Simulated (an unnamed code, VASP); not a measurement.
## Ni: VASP beside the unnamed code

```
Ni
1.0
     0.00000    1.47567    1.47567
     1.47567    0.00000    1.47567
     1.47567    1.47567    0.00000
Ni
1
Cartesian
  0.0000 0.0000 0.0000
```

Change from the starting cell: volume scaled by 0.64, PAW files.

Alike in both runs: task single point; functional LDA; k mesh 18 × 18 × 18; occupations fermi-dirac, width 0.08 eV; collinear spin.

|  | VASP | unnamed code |
| --- | --- | --- |
| version | VASP 6.6.1 | unnamed code |
| potentials or method | VASP PAW LDA potentials, release 64 (Ni_sv_GW) | PAW with the unnamed code's default frozen-core files, scalar-relativistic |
| plane-wave cutoff (eV) | 690 | 420 |
| valence electrons in the cell | 18 | 18 |

|  | VASP | unnamed code | unnamed code less VASP |
| --- | --- | --- | --- |
| pressure (GPa) | 326.4 | 323.7 | -2.76 |
| net moment per atom (μB) | 0.00 | 0.08 | +0.076 |
| size of the moment on the site where the two differ most (μB) | 0.00 | 0.08 | +0.079 |

LDA's correlation is that of Perdew and Zunger in VASP and of Perdew and Wang (1992) in the unnamed code. Site moments also hang on the region over which each program counts them. Both programs put the cell under a high pressure, so it lies far from rest at this level. The unnamed code's warnings: seeded moment not kept.

Noted on VASP's run: the cell as given lies far from equilibrium.

Cost of the runs:

|  | VASP | unnamed code |
| --- | --- | --- |
| wall time | not given | 7.2 s |
| run on | 1 core | 1 thread |
| processor | AMD EPYC 9R45 (Zen 5) | Arm Neoverse V1 |
| launch command | `mpirun -np 1 vasp_std > vasp.out` | `dft run input.yaml --threads 1 --pin off --max-ram 3072MiB --backend cpu --events-out ev --progress --plain --runs-dir out` |

Each run was timed once on a host shared with other jobs, which can slow it. A run may also have computed things that aren't shown. The unnamed code was a development build.
